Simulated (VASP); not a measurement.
Wanted: the native input for a VASP 6.6.1 run.

* Task: single point
* Functional: r2SCAN
* Potentials or basis: VASP PAW PBE potentials, release 64 (Cr_pv)
* Cutoff: 550 eV
* k mesh: 15 × 15 × 15
* Occupations: fermi-dirac, width 0.01 eV
* Spin: no spin polarisation
* Dipole correction: no
* Further INCAR settings: ALGO = Normal; EDIFF = 1e-06; NBANDS = 12

The system is Cr.

```
Cr
1.0
    -1.41496    1.41496    1.41496
     1.41496   -1.41496    1.41496
     1.41496    1.41496   -1.41496
Cr
1
Direct
  0.00000 0.00000 0.00000
```

The input as run:

POSCAR

```
Cr
1.0
   -1.4149597590      1.4149597590      1.4149597590
    1.4149597590     -1.4149597590      1.4149597590
    1.4149597590      1.4149597590     -1.4149597590
Cr
1
Direct
    0.0000000000      0.0000000000      0.0000000000
```

INCAR.step1

```
SYSTEM = Cr
PREC = Accurate
ENCUT = 550
ISMEAR = -1
SIGMA = 0.01
LREAL = .False.
LASPH = .True.
NELM = 120
NBANDS = 12
GGA = PE
ALGO = Normal
EDIFF = 1E-5
LWAVE = .True.
LCHARG = .False.
GGA_COMPAT = .False.
```

INCAR.step2

```
SYSTEM = Cr
PREC = Accurate
ENCUT = 550
EDIFF = 1E-6
ISMEAR = -1
SIGMA = 0.01
LREAL = .False.
LASPH = .True.
NELM = 120
ALGO = Normal
ISIF = 2
LWAVE = .False.
LCHARG = .True.
METAGGA = R2SCAN
LMIXTAU = .True.
LELF = .True.
LVHAR = .True.
NBANDS = 12
ISTART = 1
GGA_COMPAT = .False.
```

KPOINTS

```
Automatic mesh
0
Gamma
  15 15 15
  0 0 0
```

Potentials or basis: VASP PAW PBE potentials, release 64 (Cr_pv).

Run with:

```bash
$ cat potpaw_PBE.64/Cr_pv/POTCAR > POTCAR
$ cp INCAR.step1 INCAR
$ mpirun -np 1 vasp_std > vasp.out
$ cp INCAR.step2 INCAR
$ mpirun -np 1 vasp_std > vasp.out
```

Results of the run:

- Pressure: 0.5 GPa
- Band gap on the k mesh: zero (bands 6 and 7 overlap by 3.41 eV)

Caveat: the PAW data sets were made with another functional, which shifts forces and pressure a little; the run has no spin polarisation.

It took 2.8 min on 1 thread of Intel Xeon 8259CL, on a shared host, peak memory 0.11 GiB.
